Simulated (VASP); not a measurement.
# Cr (P6_3/mmc) in VASP: a series of runs

Runs on Cr. Level: r2SCAN. Tasks: relaxation of cell and atoms, single point.

All numbers are computed with VASP 6.6.1; they aren't measurements. Logs are shortened: lines on timing, memory, paths and dates and some standing lists are left out, and cuts for length are marked.

## 1. The cell of the first run

It takes space group P6_3/mmc (No. 194, hexagonal). Conventional cell: a = 2.456 Å, b = 2.456 Å, c = 4.473 Å, α = 90.00°, β = 90.00°, γ = 120.00°. Cr (site symmetry -6m2) has 12 Cr at 2.46 to 2.65 Å within 3.2 Å.

This isn't the form of Cr at room conditions, which is bcc.

## 2. Relaxation of cell and atoms, r2SCAN

POSCAR reads:

```
Cr
1.0
    2.4559129894      0.0000000000      0.0000000000
   -1.2279564947      2.1268830384      0.0000000000
    0.0000000000      0.0000000000      4.4731404350
Cr
2
Direct
    0.3333333333      0.6666666667      0.2500000000
    0.6666666667      0.3333333333      0.7500000000
```

INCAR.step1 reads:

```
ALGO = Normal ; EDIFF = 1E-4
ENCUT = 600 ; GGA = PE
ISMEAR = 0 ; LASPH = True
LCHARG = False ; LREAL = False
LWAVE = True ; NELM = 80
PREC = Accurate ; SIGMA = 0.1
```

INCAR.step2 reads:

```
ALGO = Normal ; EDIFF = 1E-6
EDIFFG = -0.01 ; ENCUT = 600
IBRION = 2 ; ISIF = 3
ISMEAR = 0 ; ISTART = 1
LASPH = True ; LCHARG = False
LMIXTAU = True ; LREAL = False
LWAVE = False ; METAGGA = R2SCAN
NELM = 80 ; NSW = 80
PREC = Accurate ; SIGMA = 0.1
```

KPOINTS reads:

```
k-points
0
Gamma
  18 18 10
```

Potentials or basis: VASP PAW PBE potentials, release 64 (Cr_pv).

Command:

```sh
> cat potpaw_PBE.64/Cr_pv/POTCAR > POTCAR
> cp INCAR.step1 INCAR
> mpirun -np 1 vasp_std > vasp.out
> cp INCAR.step2 INCAR
> mpirun -np 1 vasp_std > vasp.out
```

OUTCAR:

```text
EDIFF = 1E-6
   EDIFFG = -0.01
   ENCUT = 600
   IBRION = 2
   ISIF = 3
   ISMEAR = 0
   ISTART = 1
   LASPH = True
   LREAL = False
   METAGGA = R2SCAN
   NELM = 80
   NSW = 80
   PREC = Accurate

 ion  position               nearest neighbor table
   1  0.333  0.667  0.250-   2 2.65   2 2.65   2 2.65   2 2.65   2 2.65   2 2.65
   2  0.667  0.333  0.750-   1 2.65   1 2.65   1 2.65   1 2.65   1 2.65   1 2.65

  LATTYP: Found a hexagonal cell.
 ALAT       =     2.4559129894
 C/A-ratio  =     1.8213757793

  Lattice vectors:

 A1 = (   2.4559129894,   0.0000000000,   0.0000000000)
 A2 = (  -1.2279564947,   2.1268830384,   0.0000000000)
 A3 = (   0.0000000000,   0.0000000000,   4.4731404350)

Analysis of symmetry for initial positions (statically):
=====================================================================
 Subroutine PRICEL returns:
 Original cell was already a primitive cell.

 Routine SETGRP: Setting up the symmetry group for a
 hexagonal supercell.

 Subroutine GETGRP returns: Found 24 space group operations
 (whereof 12 operations were pure point group operations)
 out of a pool of 24 trial point group operations.

The static configuration has the point symmetry D_3d.
 The point group associated with its full space group is D_6h.

Analysis of symmetry for dynamics (positions and initial velocities):
=====================================================================
 Subroutine PRICEL returns:
 Original cell was already a primitive cell.

 Routine SETGRP: Setting up the symmetry group for a
 hexagonal supercell.

 Subroutine GETGRP returns: Found 24 space group operations
 (whereof 12 operations were pure point group operations)
 out of a pool of 24 trial point group operations.

The dynamic configuration has the point symmetry D_3d.
 The point group associated with its full space group is D_6h.

 Subroutine INISYM returns: Found 24 space group operations
 (whereof 12 operations are pure point group operations),
 and found     1 'primitive' translations

----------------------------------------------------------------------------------------

                                     Primitive cell

  volume of cell :      23.3652

  direct lattice vectors                    reciprocal lattice vectors
     2.455912989  0.000000000  0.000000000     0.407180549  0.235085800  0.000000000
    -1.227956495  2.126883038  0.000000000     0.000000000  0.470171599  0.000000000
     0.000000000  0.000000000  4.473140435     0.000000000  0.000000000  0.223556585

  length of vectors
     2.455912989  2.455912989  4.473140435     0.470171599  0.470171599  0.223556585

  position of ions in fractional coordinates (direct lattice)
     0.333333333  0.666666667  0.250000000
     0.666666667  0.333333333  0.750000000

  ion indices of the primitive-cell ions
   primitive index   ion index
                 1           1
                 2           2

----------------------------------------------------------------------------------------

 KPOINTS: k-points

Automatic generation of k-mesh.
 Grid dimensions read from file:
 generate k-points for:   18   18   10

 Generating k-lattice:

  Cartesian coordinates                     Fractional coordinates (reciprocal lattice)
     0.022621142  0.013060322  0.000000000     0.055555556  0.000000000  0.000000000
     0.000000000  0.026120644  0.000000000     0.000000000  0.055555556  0.000000000
     0.000000000  0.000000000  0.022355659     0.000000000  0.000000000  0.100000000

  Length of vectors
     0.026120644  0.026120644  0.022355659

  Shift w.r.t. Gamma in fractional coordinates (k-lattice)
     0.000000000  0.000000000  0.000000000

 Subroutine IBZKPT returns following result:
 ===========================================

 Found    222 irreducible k-points:

 Following reciprocal coordinates:
            Coordinates               Weight
  0.000000  0.000000  0.000000      1.000000
  0.055556  0.000000  0.000000      6.000000
  0.111111  0.000000  0.000000      6.000000
  0.166667  0.000000  0.000000      6.000000
  0.222222  0.000000  0.000000      6.000000
  0.277778  0.000000  0.000000      6.000000
[... 16 lines left out ...]
  0.333333  0.111111  0.000000     12.000000
  0.388889  0.111111  0.000000     12.000000
 [... further k-points ...]
   k-points           NKPTS =    222   k-points in BZ     NKDIM =    222   number of bands    NBANDS=     16
   number of dos      NEDOS =    301   number of ions     NIONS =      2
   total plane-waves  NPLWV =  14400
   dimension x,y,z NGX =    20 NGY =   20 NGZ =   36
   dimension x,y,z NGXF=    40 NGYF=   40 NGZF=   72
   ions per type =               2
   NGX,Y,Z   is equivalent  to a cutoff of  13.54, 13.54, 13.38 a.u.
   NGXF,Y,Z  is equivalent  to a cutoff of  27.08, 27.08, 26.76 a.u.
 SYSTEM =  unknown system
   PREC   = accura    normal or accurate (medium, high low for compatibility)
   ISTART =      1    job   : 0-new  1-cont  2-samecut
   ICHARG =      0    charge: 1-file 2-atom 10-const
   ISPIN  =      1    spin polarized calculation?
   LNONCOLLINEAR =      F non collinear calculations
   LSORBIT =      F    spin-orbit coupling
   LASPH  =      T    aspherical Exc in radial PAW
   ENCUT  =  600.0 eV  44.10 Ry    6.64 a.u.   4.91  4.91  8.93*2*pi/ulx,y,z
   NELM   =     80;   NELMIN=  2; NELMDL=  0     # of ELM steps
   EDIFF  = 0.1E-05   stopping-criterion for ELM
   LREAL  =      F    real-space projection
   EDIFFG = -.1E-01   stopping-criterion for IOM
   NSW    =     80    number of steps for IOM
   IBRION =      2    ionic relax: 0-MD 1-quasi-New 2-CG
   NFREE  =      1    steps in history (QN), initial steepest desc. (CG)
   ISIF   =      3    stress and relaxation
   ISYM   =      2    0-nonsym 1-usesym 2-fastsym
   POTIM  = 0.5000    time-step for ionic-motion
   TEBEG  =    0.0;   TEEND  =   0.0 temperature during run
   PSTRESS=    0.0 pullay stress
   NELECT =      24.0000    total number of electrons
   NUPDOWN=      -1.0000    fix difference up-down
   EMIN   =  10.00;   EMAX   =-10.00  energy-range for DOS
   EFERMI =   0.00;   METHOD = LEGACY
   ISMEAR =     0;   SIGMA  =   0.10  broadening in eV -4-tet -1-fermi 0-gaus
   EFERMI_NEDOS =   21; number of points for ismear=-14 and -15
   IALGO  =     38    algorithm
   IMIX   =      4    mixing-type and parameters
     AMIX     =   0.40;   BMIX     =  1.00
     AMIX_MAG =   1.60;   BMIX_MAG =  1.00
  volume/ion in A,a.u.               =      11.68        78.84
  Fermi-wavevector in a.u.,A,eV,Ry     =   1.651793  3.121436 37.122395  2.728419
  Thomas-Fermi vector in A             =   2.740512
   LORBIT       =      0    0 simple, 1 ext, 2 COOP (PROOUT), +10 PAW based schemes
   METAGGA = R2SCAN    functional components
   LHFCALC =     F    Hartree Fock is set to
   AEXX    =    0.0000 exact exchange contribution
   IVDW    =     0    specifies the selected vdW correction
   LEPSILON=     F    determine dielectric tensor
   LRPA    =     F    only Hartree local field effects (RPA)
 conjugate gradient relaxation of ions
 non-spin polarized calculation
 Gauss-broadening in eV      SIGMA  =   0.10
  energy-cutoff  :      600.00
  volume of cell :       23.37
 maximum number of plane-waves:       801
 NGX is ok and might be reduce to    20
   NGX =  9   NGY =  9   NGZ = 17

--------------------------------------- Ionic step        1  -------------------------------------------

 number of electron      24.0000017 magnetization

 Free energy of the ion-electron system (eV)
  ---------------------------------------------------
  ext. energy  EPLUGINS =         0.00000000
  ---------------------------------------------------
  free energy    TOTEN  =       -28.68957895 eV

  energy without entropy =      -28.67714212  energy(sigma->0) =      -28.68336054

------------------------ aborting loop because EDIFF is reached ----------------------------------------

  FORCE on cell =-STRESS in cart. coord.  units (eV):
  Direction    XX          YY          ZZ          XY          YZ          ZX
  --------------------------------------------------------------------------------------
  -------------------------------------------------------------------------------------
  Total        0.0893579      0.0893579      0.0755411      0.0000000      0.0000000      0.0000000
  in kB        6.1273772      6.1273772      5.1799374      0.0000000      0.0000000      0.0000000
  external PRESSURE =       5.8115639 kB  Pullay stress =       0.0000000 kB

 VOLUME and BASIS-vectors are now :
 -----------------------------------------------------------------------------
  energy-cutoff  :      600.00
  volume of cell :       23.37
      direct lattice vectors                 reciprocal lattice vectors
     2.455912989  0.000000000  0.000000000     0.407180549  0.235085800  0.000000000
    -1.227956495  2.126883038  0.000000000     0.000000000  0.470171599  0.000000000
     0.000000000  0.000000000  4.473140435     0.000000000  0.000000000  0.223556585
[... 37 lines left out ...]
 POSITION                                       TOTAL-FORCE (eV/Angst)
 -----------------------------------------------------------------------------------
     -0.00000      1.42098      1.12032         0.000000     -0.000000      0.000000
      1.23060      0.71049      3.36097        -0.000000      0.000000     -0.000000
 -----------------------------------------------------------------------------------
    total drift:                               -0.000000      0.000000     -0.000000

  FREE ENERGIE OF THE ION-ELECTRON SYSTEM (eV)
  ---------------------------------------------------
  free  energy   TOTEN  =       -28.6893771596 eV

  energy  without entropy=      -28.6767979703  energy(sigma->0) =      -28.68308756

--------------------------------------- Ionic step        3  -------------------------------------------

 number of electron      24.0000017 magnetization

 Free energy of the ion-electron system (eV)
  ---------------------------------------------------
  ext. energy  EPLUGINS =         0.00000000
  ---------------------------------------------------
  free energy    TOTEN  =       -28.68966972 eV

  energy without entropy =      -28.67718211  energy(sigma->0) =      -28.68342592

 E-fermi :  10.6297     XC(G=0): -14.8593

 val. band max:       10.6229280021   @ k =   0.3333   0.1111   0.0000
 cond. band min:      10.6313083998   @ k =   0.3333   0.3333   0.0000
 fundamental gap:      0.0083803977
 Fermi energy:        10.6296533833

 k-point     1 :       0.0000    0.0000    0.0000
  band No.  band energies     occupation
      1     -34.3408      2.00000
      2     -33.6392      2.00000
      3     -33.4261      2.00000
      4     -33.4260      2.00000
      5     -33.3644      2.00000
      6     -33.3643      2.00000
[... 8 lines left out ...]
     15      11.9619      0.00000
     16      11.9619      0.00000
[... 419 lines left out ...]
 k-point    24 :       0.3889    0.1111    0.0000
  band No.  band energies     occupation
      1     -34.3479      2.00000
      2     -34.2548      2.00000
      3     -33.9491      2.00000
      4     -33.7353      2.00000
      5     -33.7268      2.00000
      6     -33.6245      2.00000
[... 8 lines left out ...]
     15      12.8979      0.00000
     16      13.3437      0.00000

 [... further k-points ...]

------------------------ aborting loop because EDIFF is reached ----------------------------------------

  FORCE on cell =-STRESS in cart. coord.  units (eV):
  Direction    XX          YY          ZZ          XY          YZ          ZX
  --------------------------------------------------------------------------------------
  -------------------------------------------------------------------------------------
  Total        0.0016907      0.0016907      0.0041678      0.0000000     -0.0000000      0.0000000
  in kB        0.1156806      0.1156806      0.2851755      0.0000000     -0.0000000      0.0000000
  external PRESSURE =       0.1721789 kB  Pullay stress =       0.0000000 kB

 VOLUME and BASIS-vectors are now :
 -----------------------------------------------------------------------------
  energy-cutoff  :      600.00
  volume of cell :       23.42
      direct lattice vectors                 reciprocal lattice vectors
     2.457777396  0.000000000  0.000000000     0.406871673  0.234907470 -0.000000000
    -1.228888698  2.128497662 -0.000000000    -0.000000000  0.469814939 -0.000000000
     0.000000000  0.000000000  4.476011150    -0.000000000  0.000000000  0.223413206

 POSITION                                       TOTAL-FORCE (eV/Angst)
 -----------------------------------------------------------------------------------
     -0.00000      1.41900      1.11900         0.000000     -0.000000      0.000000
      1.22889      0.70950      3.35701        -0.000000      0.000000      0.000000
 -----------------------------------------------------------------------------------
    total drift:                               -0.000000      0.000000     -0.000000

  FREE ENERGIE OF THE ION-ELECTRON SYSTEM (eV)
  ---------------------------------------------------
  free  energy   TOTEN  =       -28.6896697213 eV

  energy  without entropy=      -28.6771821112  energy(sigma->0) =      -28.68342592

 reached required accuracy - stopping structural energy minimisation
```

Wall time 8.6 min (1 thread of AMD EPYC 9R45 (Zen 5), shared host); peak memory 0.19 GiB.

Results:

```
Free energy                           : -28.6897 eV
Relaxed volume                        : 11.71 Å³/atom
Relaxed cell                          : a = 2.458 Å, b = 2.458 Å, c = 4.476 Å, α = 90.00°, β = 90.00°, γ = 120.00°
Space group after relaxing (to 0.1 Å) : P6_3/mmc (No. 194)
Energy gained by relaxing             : 0.0 meV/atom
Ionic steps                           : 3
Pressure after relaxing               : 0.0 GPa
Band gap on the k mesh                : zero (bands 12 and 13 overlap by 1.50 eV)
```

Final structure:
```
Cr
1.0
     2.45778    0.00000    0.00000
    -1.22889    2.12850    0.00000
     0.00000    0.00000    4.47601
Cr
2
Direct
  0.33333 0.66667 0.25000
  0.66667 0.33333 0.75000
```

Levels at points of the mesh, in eV from the Fermi level:
```
           k point  band 9  band 10  band 11  band 12  band 13  band 14  band 15  band 16
(0.00, 0.00, 0.00)   -1.57    -0.73    -0.39    -0.39    -0.07    -0.07     1.33     1.33
(0.50, 0.00, 0.00)   -3.63    -1.04    -0.76    -0.49     0.05     2.48     3.02     3.13
(0.00, 0.00, 0.50)   -1.99    -1.99    -0.35    -0.35    -0.35    -0.35     2.02     2.02
(0.50, 0.00, 0.50)   -2.74    -2.74     1.14     1.14     1.20     1.20     3.08     3.08
```

Caveat: the PAW data sets were made with another functional, which shifts forces and pressure a little; the run has no spin polarisation.

## 3. Single point, r2SCAN, collinear spin, ferromagnetic start

POSCAR is that of step 2.

INCAR.step1 reads:

```
SYSTEM = Cr
  ALGO = Normal
  EDIFF = 1E-4
  ENCUT = 520
  GGA = PE
  ISMEAR = 0
  ISPIN = 2
  LASPH = .True.
  LCHARG = .False.
  LMAXMIX = 4
  LREAL = .False.
  LWAVE = .True.
  MAGMOM = 3.88 3.88
  NBANDS = 23
  NELM = 150
  PREC = Accurate
  SIGMA = 0.1
```

INCAR.step2 reads:

```
SYSTEM = Cr
  ALGO = Normal
  EDIFF = 1E-6
  ENCUT = 520
  ISIF = 2
  ISMEAR = 0
  ISPIN = 2
  ISTART = 1
  LASPH = .True.
  LCHARG = .True.
  LELF = .True.
  LMAXMIX = 4
  LMIXTAU = .True.
  LORBIT = 11
  LREAL = .False.
  LVHAR = .True.
  LWAVE = .False.
  MAGMOM = 3.88 3.88
  METAGGA = R2SCAN
  NBANDS = 23
  NELM = 150
  PREC = Accurate
  SIGMA = 0.1
```

KPOINTS reads:

```
k-points
0
Gamma
  18 18 10
  0 0 0
```

Potentials or basis: VASP PAW PBE potentials, release 64 (Cr_pv).

Command:

```sh
> cat potpaw_PBE.64/Cr_pv/POTCAR > POTCAR
> cp INCAR.step1 INCAR
> mpirun -np 1 vasp_std > vasp.out
> cp INCAR.step2 INCAR
> mpirun -np 1 vasp_std > vasp.out
```

Wall time 13 min (1 thread of Intel Xeon 8259CL, shared host); peak memory 0.27 GiB.

The run converged. Its results:

* Free energy: -28.6888 eV
* Pressure: 0.7 GPa
* Band gap on the k mesh: zero (filled and empty bands overlap)
* Net moment: 0.00 μB per cell
* Valence electrons inside the program's atomic spheres: Cr 11.30

Stress tensor (GPa, compression positive):
```
0.78 0.00 0.00
0.00 0.78 0.00
0.00 0.00 0.70
```

Levels at points of the mesh, in eV from the Fermi level:
Spin up:
```tsv
k point	band 8	band 9	band 10	band 11	band 12	band 13	band 14	band 15	band 16	band 17
(0.00, 0.00, 0.00)	-4.53	-1.58	-0.73	-0.40	-0.40	-0.07	-0.07	1.34	1.34	2.43
(0.50, 0.00, 0.00)	-3.81	-3.65	-1.05	-0.76	-0.50	0.05	2.49	3.03	3.14	3.40
(0.00, 0.00, 0.50)	-6.23	-1.99	-1.99	-0.35	-0.35	-0.35	-0.35	2.02	2.02	2.02
(0.50, 0.00, 0.50)	-4.25	-2.75	-2.75	1.14	1.14	1.21	1.21	3.09	3.09	3.39
```
Spin down:
```tsv
k point	band 8	band 9	band 10	band 11	band 12	band 13	band 14	band 15	band 16	band 17
(0.00, 0.00, 0.00)	-4.53	-1.58	-0.73	-0.40	-0.40	-0.07	-0.07	1.34	1.34	2.43
(0.50, 0.00, 0.00)	-3.81	-3.65	-1.05	-0.76	-0.50	0.05	2.49	3.03	3.14	3.40
(0.00, 0.00, 0.50)	-6.23	-1.99	-1.99	-0.35	-0.35	-0.35	-0.35	2.02	2.02	2.02
(0.50, 0.00, 0.50)	-4.25	-2.75	-2.75	1.14	1.14	1.21	1.21	3.09	3.09	3.39
```

Caveat: the PAW data sets were made with another functional, which shifts forces and pressure a little.

[end of part 1 of 2]
